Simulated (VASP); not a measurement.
# MnS (Fm-3m) in VASP: notebook

The runs below take MnS through elastic constants, relaxation of cell and atoms, with PBEsol, PBE+U.

Everything below comes from runs of VASP 6.6.1. Logs are shortened: lines on timing, memory, paths and dates and some standing lists are left out, and cuts for length are marked.

## (1) The cell of the first run

Symmetry: Fm-3m, No. 225, cubic system. The conventional cell has a = 5.209 Å, b = 5.209 Å, c = 5.209 Å, α = 90.00°, β = 90.00°, γ = 90.00°. Mn (site symmetry m-3m) has 6 S at 2.60 Å within 3.4 Å. S (site symmetry m-3m) has 6 Mn at 2.60 Å within 3.4 Å.

## (2) Elastic constants, PBEsol, collinear spin, ferromagnetic start

Contents of INCAR:

```
ALGO = Normal
EDIFF = 1E-8
ENCUT = 600
GGA = PS
IBRION = 6
ISIF = 3
ISMEAR = -1
ISPIN = 2
LASPH = True
LCHARG = False
LMAXMIX = 4
LORBIT = 11
LREAL = False
LWAVE = False
MAGMOM = 4 0
NELM = 150
NFREE = 2
NSW = 1
POTIM = 0.015
PREC = Accurate
SIGMA = 0.05
```

Contents of KPOINTS:

```
k-points
0
Gamma
  7 7 7
```

Contents of POSCAR:

```
MnS
1.0
    0.0000000000      2.6045000000      2.6045000000
    2.6045000000      0.0000000000      2.6045000000
    2.6045000000      2.6045000000      0.0000000000
Mn S
1 1
Direct
    0.0000000000      0.0000000000      0.0000000000
    0.5000000000      0.5000000000      0.5000000000
```

Potentials or basis: VASP PAW PBE potentials, release 64 (Mn_pv, S).

Command:

```console
cat potpaw_PBE.64/Mn_pv/POTCAR potpaw_PBE.64/S/POTCAR > POTCAR
mpirun -np 1 vasp_std > vasp.out
```

OUTCAR:

```text
EDIFF = 1E-8
   ENCUT = 600
   GGA = PS
   IBRION = 6
   ISIF = 3
   ISMEAR = -1
   ISPIN = 2
   LASPH = True
   LORBIT = 11
   LREAL = False
   NELM = 150
   NFREE = 2
   NSW = 1
   POTIM = 0.015
   PREC = Accurate

 ion  position               nearest neighbor table
   1  0.000  0.000  0.000-   2 2.60   2 2.60   2 2.60   2 2.60   2 2.60   2 2.60
   2  0.500  0.500  0.500-   1 2.60   1 2.60   1 2.60   1 2.60   1 2.60   1 2.60

  LATTYP: Found a face centered cubic cell.
 ALAT       =     5.2090000000

  Lattice vectors:

 A1 = (   0.0000000000,   2.6045000000,   2.6045000000)
 A2 = (   2.6045000000,   0.0000000000,   2.6045000000)
 A3 = (   2.6045000000,   2.6045000000,   0.0000000000)

Analysis of symmetry for initial positions (statically):
=====================================================================
 Subroutine PRICEL returns:
 Original cell was already a primitive cell.

 Routine SETGRP: Setting up the symmetry group for a
 face centered cubic supercell.

 Subroutine GETGRP returns: Found 48 space group operations
 (whereof 48 operations were pure point group operations)
 out of a pool of 48 trial point group operations.

The static configuration has the point symmetry O_h .

Analysis of symmetry for dynamics (positions and initial velocities):
=====================================================================
 Subroutine PRICEL returns:
 Original cell was already a primitive cell.

 Routine SETGRP: Setting up the symmetry group for a
 face centered cubic supercell.

 Subroutine GETGRP returns: Found 48 space group operations
 (whereof 48 operations were pure point group operations)
 out of a pool of 48 trial point group operations.

The dynamic configuration has the point symmetry O_h .

Analysis of structural, dynamic, and magnetic symmetry:
=====================================================================
 Subroutine PRICEL returns:
 Original cell was already a primitive cell.

 Routine SETGRP: Setting up the symmetry group for a
 face centered cubic supercell.

 Subroutine GETGRP returns: Found 48 space group operations
 (whereof 48 operations were pure point group operations)
 out of a pool of 48 trial point group operations.

The overall configuration has the point symmetry O_h .

 Subroutine INISYM returns: Found 48 space group operations
 (whereof 48 operations are pure point group operations),
 and found     1 'primitive' translations

----------------------------------------------------------------------------------------

                                     Primitive cell

  volume of cell :      35.3348

  direct lattice vectors                    reciprocal lattice vectors
     0.000000000  2.604500000  2.604500000    -0.191975427  0.191975427  0.191975427
     2.604500000  0.000000000  2.604500000     0.191975427 -0.191975427  0.191975427
     2.604500000  2.604500000  0.000000000     0.191975427  0.191975427 -0.191975427

  length of vectors
     3.683319223  3.683319223  3.683319223     0.332511194  0.332511194  0.332511194

  position of ions in fractional coordinates (direct lattice)
     0.000000000  0.000000000  0.000000000
     0.500000000  0.500000000  0.500000000

  ion indices of the primitive-cell ions
   primitive index   ion index
                 1           1
                 2           2

----------------------------------------------------------------------------------------

 KPOINTS: k-points

Automatic generation of k-mesh.
 Grid dimensions read from file:
 generate k-points for:    7    7    7
[... 303 lines left out ...]
 cond. band min:       6.6063409834   @ k =  -0.4286   0.1429   0.0000
 fundamental gap:      0.0473920229
 Fermi energy:         6.5693416525

 spin component 1

 k-point     1 :       0.0000    0.0000    0.0000
  band No.  band energies     occupation
      1     -43.9769      1.00000
      2     -43.9769      1.00000
      3     -43.9769      1.00000
      4      -8.0559      1.00000
      5       3.1701      1.00000
      6       3.1701      1.00000
      7       3.1712      1.00000
      8       3.2605      1.00000
      9       3.2633      1.00000
     10       4.6616      1.00000
     11       4.6616      1.00000
     12       4.6633      1.00000
     13       8.1531      0.00000
     14      15.0759      0.00000
[... 401 lines left out ...]
      2     -43.9791      1.00000
      3     -43.9783      1.00000
      4      -6.6366      1.00000
      5      -0.3072      1.00000
      6       1.5671      1.00000
      7       1.7094      1.00000
      8       3.6758      1.00000
      9       3.6838      1.00000
     10       4.0355      1.00000
     11       5.8106      1.00000
     12       6.6064      0.32288
     13      10.1086      0.00000
     14      11.5364      0.00000
     15      12.5578      0.00000

 [... further k-points ...]

 spin component 2

 k-point     1 :       0.0000    0.0000    0.0000
  band No.  band energies     occupation
      1     -39.5329      1.00000
      2     -39.5328      1.00000
      3     -39.5328      1.00000
      4      -7.7396      1.00000
      5       4.9004      1.00000
      6       4.9021      1.00000
      7       4.9021      1.00000
      8       6.7896      0.01207
      9       6.7906      0.01184
     10       6.7906      0.01184
     11       6.8673      0.00258
     12       6.8699      0.00244
     13       9.1520      0.00000
     14      16.1476      0.00000
[... 401 lines left out ...]
      2     -39.5359      1.00000
      3     -39.5347      1.00000
      4      -6.3996      1.00000
      5       0.3962      1.00000
      6       2.7860      1.00000
      7       3.1750      1.00000
      8       7.6270      0.00000
      9       7.7326      0.00000
     10       7.8437      0.00000
     11       8.7952      0.00000
     12       9.3896      0.00000
     13      10.8289      0.00000
     14      12.6860      0.00000
     15      13.5116      0.00000

 [... further k-points ...]

------------------------ aborting loop because EDIFF is reached ----------------------------------------

  FORCE on cell =-STRESS in cart. coord.  units (eV):
  Direction    XX          YY          ZZ          XY          YZ          ZX
  --------------------------------------------------------------------------------------
  -------------------------------------------------------------------------------------
  Total       -1.6353610     -1.6402333     -1.6402333      0.0000000      0.0000000      0.0000000
  in kB      -74.1517042    -74.3726257    -74.3726257      0.0000000      0.0000000      0.0000000
  external PRESSURE =     -74.2989852 kB  Pullay stress =       0.0000000 kB
[... 17 lines left out ...]
  FREE ENERGIE OF THE ION-ELECTRON SYSTEM (eV)
  ---------------------------------------------------
  free  energy   TOTEN  =       -14.8658434731 eV

  energy  without entropy=      -14.8595571652  energy(sigma->0) =      -14.86270032

 INTERNAL STRAIN TENSORS FROM STRAINED CELLS
 ============================================

 INTERNAL STRAIN TENSOR FOR ION    1 for displacements in x,y,z  (eV/Angst):
          X           Y           Z          XY          YZ          ZX
  --------------------------------------------------------------------------------
  x     0.00000    -0.00000    -0.00000     0.00000     0.00000     0.00000
  y     0.00000     0.00000     0.00000    -0.00000    -0.00000     0.00000
  z    -0.00000     0.00000    -0.00000    -0.00000    -0.00000    -0.00000

 INTERNAL STRAIN TENSORS FROM DISPLACED ATOMS
 ============================================

 INTERNAL STRAIN TENSOR FOR ION    1 for displacements in x,y,z  (eV/Angst):
          X           Y           Z          XY          YZ          ZX
  --------------------------------------------------------------------------------
  x     0.00000     0.00000     0.00000     0.00000     0.00000     0.00000
  y     0.00000     0.00000     0.00000     0.00000     0.00000     0.00000
  z     0.00000     0.00000     0.00000     0.00000     0.00000     0.00000

 INTERNAL STRAIN TENSOR FOR ION    2 for displacements in x,y,z  (eV/Angst):
          X           Y           Z          XY          YZ          ZX
  --------------------------------------------------------------------------------
  x     0.00000     0.00000     0.00000     0.00000     0.00000     0.00000
  y     0.00000     0.00000     0.00000     0.00000     0.00000     0.00000
  z     0.00000     0.00000     0.00000     0.00000     0.00000     0.00000

 Eigenvectors and eigenvalues of the dynamical matrix
 ----------------------------------------------------

   1 f  =    5.363842 THz    33.702010 2PiTHz  178.918494 cm-1    22.183056 meV
             X         Y         Z           dx          dy          dz
      0.000000  0.000000  0.000000    -0.609064   -0.000000    0.000000
      2.604500  2.604500  2.604500     0.793121   -0.000000    0.000000
[... 21 lines left out ...]
   6 f/i=    0.013340 THz     0.083816 2PiTHz    0.444968 cm-1     0.055169 meV
             X         Y         Z           dx          dy          dz
      0.000000  0.000000  0.000000     0.560825    0.525806   -0.195052
      2.604500  2.604500  2.604500     0.430676    0.403784   -0.149787

--------------------------------------------------------------------------------------------------------

 ELASTIC MODULI CONTR FROM IONIC RELAXATION (kBar)
 Direction    XX          YY          ZZ          XY          YZ          ZX
 --------------------------------------------------------------------------------
 XX           0.0000      0.0000      0.0000      0.0000      0.0000      0.0000
 YY           0.0000      0.0000      0.0000      0.0000      0.0000      0.0000
 ZZ           0.0000      0.0000      0.0000      0.0000      0.0000      0.0000
 XY           0.0000      0.0000      0.0000      0.0000      0.0000      0.0000
 YZ           0.0000      0.0000      0.0000      0.0000      0.0000      0.0000
 ZX           0.0000      0.0000      0.0000      0.0000      0.0000      0.0000
 --------------------------------------------------------------------------------

 TOTAL ELASTIC MODULI (kBar)
 Direction    XX          YY          ZZ          XY          YZ          ZX
 --------------------------------------------------------------------------------
 XX         826.5517    376.1480    376.1480     -0.0000     -0.0000     -0.0000
 YY         376.1480    826.5517    376.1480      0.0000     -0.0000      0.0000
 ZZ         376.1480    376.1480    826.5517     -0.0000     -0.0000      0.0000
 XY          -0.0000      0.0000     -0.0000    390.3215     -0.0000      0.0000
 YZ          -0.0000     -0.0000     -0.0000     -0.0000    390.3215      0.0000
 ZX          -0.0000      0.0000      0.0000      0.0000      0.0000    390.3215
 --------------------------------------------------------------------------------

 total charge

# of ion       s       p       d       tot
------------------------------------------
    1        0.218   6.166   4.930  11.314
    2        1.323   2.367   0.000   3.690
--------------------------------------------------
tot          1.541   8.533   4.930  15.003

 magnetization (x)

# of ion       s       p       d       tot
------------------------------------------
    1        0.050   0.039   4.130   4.219
    2        0.026   0.071   0.000   0.096
--------------------------------------------------
tot          0.076   0.110   4.130   4.315
```

Run time: 25 min. Hardware: 1 thread of Intel Xeon Platinum 8259CL at 2.50GHz (Skylake/Cascade Lake), shared host; peak memory 0.35 GiB.

Results:

- Net moment: 4.67 μB per cell
- Site moments: Mn +4.22; S +0.10 μB
- Valence electrons inside the program's atomic spheres: Mn 11.31; S 3.69
- Elastic constants C11, C12, C44: 75, 30, 39 GPa
- Voigt bulk modulus: 45 GPa
- Highest phonon frequency at Γ, LO-TO splitting left out: 179 cm⁻¹

Phonon frequencies in cm⁻¹ (negative: imaginary):
```tsv
q point	frequencies
(0.000, 0.000, 0.000)	0 0 0 179 179 179
```

Elastic tensor in Voigt notation (GPa, in the Cartesian axes of the cell as first typed):
```
75 30 30  0  0  0
30 75 30  0  0  0
30 30 75  0  0  0
 0  0  0 39  0  0
 0  0  0  0 39  0
 0  0  0  0  0 39
```

Clamped-ion elastic tensor (GPa):
```
75 30 30  0  0  0
30 75 30  0  0  0
30 30 75  0  0  0
 0  0  0 39  0  0
 0  0  0  0 39  0
 0  0  0  0  0 39
```

Note on the elastic constants: the cell is under a tension of 7.4 GPa (a pressure of −7.4 GPa), the mean of the first three numbers on OUTCAR's first "in kB" line. That line isn't among those quoted here. By convention, VASP's IBRION = 6 tables give the curvature of the energy in logarithmic strain, while the moduli and stability follow from the slopes of stress against strain. In a stressed cell the two differ by the pressure in the nine constants of the upper-left block (C11, C12, …, C33). So 7.4 GPa was taken from those nine, and the others, such as C44, are unchanged. That makes C11 75 GPa in place of 83, and the Voigt bulk modulus 45 GPa in place of 53. The table in the OUTCAR excerpt is as VASP printed it.

Caveat: the cell is under stress, which shifts elastic constants; the PAW data sets were made with another functional, which shifts forces and pressure a little; a cell with one magnetic atom can't hold antiferromagnetic order, which such compounds often take.

(Continued in part 2 of 2.)
